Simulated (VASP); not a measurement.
ScAl2N3, 6 atoms in the cell. Symmetry: Immm, No. 71, orthorhombic system. Conventional cell: a = 2.978 Å, b = 4.326 Å, c = 8.920 Å, α = 90.00°, β = 90.00°, γ = 90.00°. Sc (site symmetry mmm) has 6 N at 2.16 to 2.19 Å and 10 Al at 2.96 to 3.02 Å and 2 Sc at 2.98 Å within 3.1 Å. Within 2.7 Å of Al (site symmetry mm2) lie 6 N at 2.02 to 2.17 Å. N (site symmetry mm2) has 4 Al at 2.02 to 2.17 Å and 2 Sc at 2.19 Å within 2.7 Å. N (site symmetry mmm) has 4 Al at 2.11 Å and 2 Sc at 2.16 Å and 12 N at 2.86 to 3.08 Å within 3.1 Å. The cell was generated, and may not be a known phase.

```yaml
Program: VASP 6.6.1
Task: single point
Functional: PBE
Potentials_or_basis: VASP PAW PBE potentials, release 64 (Sc_sv, Al, N)
Cutoff: 600 eV
k_mesh: 4 × 4 × 4
Occupations: gaussian, width 0.15 eV
Spin: no spin polarisation
Dipole_correction: no
Further_INCAR_settings: ALGO = Normal; EDIFF = 1e-06; NBANDS = 25
```

Potentials or basis: VASP PAW PBE potentials, release 64 (Sc_sv, Al, N).

Command:

```sh
$ cat potpaw_PBE.64/Sc_sv/POTCAR potpaw_PBE.64/Al/POTCAR potpaw_PBE.64/N/POTCAR > POTCAR
$ mpirun -np 1 vasp_std > vasp.out
```

Hardware: 1 thread of AMD EPYC (Zen 3), with other jobs on the host.

Task: Estimate the wall time of this run.

Result: Wall time 71 s on 1 thread of AMD EPYC (Zen 3), with other jobs on the host, peak memory 0.23 GiB. Counts: scf iterations 14, k points 18.
